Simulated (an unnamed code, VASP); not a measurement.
Two plane-wave programs on Rb2ClF

The input INCAR:

```
SYSTEM = Rb2ClF
ALGO = Normal ; EDIFF = 1E-6
ENCUT = 520 ; GGA = PE
ISIF = 2 ; ISMEAR = 0
LASPH = .TRUE. ; LCHARG = .FALSE.
LREAL = .FALSE. ; LWAVE = .FALSE.
NBANDS = 24 ; NELM = 80
PREC = Accurate ; SIGMA = 0.01
```

File KPOINTS:

```
k-points
0
G
  6 6 6
  0 0 0
```

POSCAR

```
Rb2ClF
1.0
    2.2255799025      1.2849391558      7.4094205368
   -2.2255799025      1.2849391558      7.4094205368
    0.0000000000     -2.5698783116      7.4094205368
F Cl Rb
1 1 2
Direct
    1.0000000000      0.0000000000      0.0000000000
    0.5000000000      0.5000000000      0.5000000000
    0.2617576454      0.2617576454      0.2617576454
    0.7382423546      0.7382423546      0.7382423546
```

Input for the unnamed code:

```yaml
crystal:
  lattice:
    - [2.2255799025, 1.2849391558, 7.4094205368]
    - [-2.2255799025, 1.2849391558, 7.4094205368]
    - [0.0, -2.5698783116, 7.4094205368]
  atoms:
    - { symbol: F, position: [1.0, 0.0, 0.0] }
    - { symbol: Cl, position: [0.5, 0.5, 0.5] }
    - { symbol: Rb, position: [0.2617576454, 0.2617576454, 0.2617576454] }
    - { symbol: Rb, position: [0.7382423546, 0.7382423546, 0.7382423546] }
kpoints:
  mp_grid: { grid: [6, 6, 6] }
hamiltonian:
  xc: pbe
scf:
  occupations: { method: fixed }
  n_extra_bands: 5
output:
  forces: true
  stress: true
  eigenvalues: true
```

Alike in both runs: task single point; functional PBE; k mesh 6 × 6 × 6; no spin polarisation.

|  | VASP | unnamed code |
| --- | --- | --- |
| version | VASP 6.6.1 | unnamed code |
| potentials or method | VASP PAW PBE potentials, release 64 (F, Cl, Rb_sv) | plane waves, PAW |
| plane-wave cutoff (eV) | 520 | 420 |
| occupations | gaussian, width 0.01 eV | fixed |
| valence electrons in the cell | 32 | 32 |

```tsv
	VASP	unnamed code	unnamed code less VASP
gap on the k mesh at the Fermi level (eV)	4.57	4.57	+0.003
pressure (GPa)	-1.0	-0.9	+0.03
rms of the force components (eV/Å)	0.019	0.018	-0.0005
```

Atom by atom the forces differ by 0.000 eV/Å (rms over components).

Run times:

- unnamed code: 2.5 s of wall time on 2 threads of an Arm Neoverse V1, started by `dft run input.yaml --threads 2 --pin off --max-ram 2764MiB --backend cpu --events-out ev --progress --plain --runs-dir out`.

Each run was timed once on a shared host, so it is rough. A time includes anything else that the run computed. The unnamed code was a development build.
